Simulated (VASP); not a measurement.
A run of VASP 6.6.1:

File INCAR:

```
SYSTEM = Hf7TiO15
ALGO     = Normal         ! electronic algorithm
EDIFF    = 1E-6           ! SCF threshold, eV
ENCUT    = 520            ! plane-wave cutoff, eV
GGA      = CA             ! functional
GGA_COMPAT= .FALSE.      
ISIF     = 2              ! what is computed and relaxed
ISMEAR   = -1             ! smearing method
LASPH    = .TRUE.         ! aspherical terms in the spheres
LCHARG   = .FALSE.        ! write CHGCAR
LREAL    = .FALSE.        ! projectors in reciprocal space
LWAVE    = .FALSE.        ! write WAVECAR
NBANDS   = 103            ! bands
NELM     = 120            ! most SCF steps
PREC     = Accurate       ! precision mode
SIGMA    = 0.01           ! smearing width, eV
```

Contents of KPOINTS:

```
Automatic mesh
0
Gamma
  1 1 1
  0.25 0.25 0.25
```

File POSCAR:

```
Hf7TiO15
1.0
   -0.8929106200      5.2124939800      5.2775973300
    4.2687115500      0.0000000000      5.2725637200
    5.1616221700      5.2124939800     -0.0050336100
Hf Ti O
7 1 15
Direct
    0.4481214900      0.2680380000      0.0108237800
    0.9413314700      0.7666976700      0.5114306700
    0.0097209000      0.7795123900      0.9433217900
    0.5091528600      0.2796262900      0.4487394500
    0.0676965500      0.2189371700      0.4877096700
    0.5541897700      0.7369813100      0.9885578300
    0.9892677100      0.2215731800      0.0569318700
    0.5063088900      0.7033312800      0.5555552900
    0.1131382100      0.8469754100      0.6137238200
    0.6245976800      0.3481202500      0.1170340300
    0.1134395900      0.4165870800      0.1327141600
    0.6142025700      0.9062439400      0.6290191500
    0.3716583600      0.6618288500      0.8820040400
    0.8636406000      0.1661613500      0.3897728700
    0.3948808300      0.0761790400      0.3722515300
    0.8876535600      0.5785620300      0.8732062600
    0.3030506700      0.0369742000      0.0344799500
    0.0259850100      0.1353172100      0.8022938500
    0.5447597400      0.6290741000      0.3123652000
    0.1910654800      0.4629377400      0.4676639000
    0.6962201100      0.9685945000      0.9582487700
    0.4719630500      0.3858201100      0.6917880500
    0.9593004100      0.8771976500      0.1973235200
```

Potentials or basis: VASP PAW LDA potentials, release 64 (Hf_pv, Ti_sv, O).

Command:

```console
$ cat potpaw_LDA.64/Hf_pv/POTCAR potpaw_LDA.64/Ti_sv/POTCAR potpaw_LDA.64/O/POTCAR > POTCAR
$ mpirun -np 1 vasp_std > vasp.out
```

Hardware: 1 thread of Intel(R) Xeon(R) Processor (Emerald Rapids) (shared host).

**Question.** How long does it take, and how much memory?

**Answer.** Wall time 2.6 min on 1 thread of Intel(R) Xeon(R) Processor (Emerald Rapids), on a shared host, peak memory 0.33 GiB. Counts: scf iterations 18, k points 2.
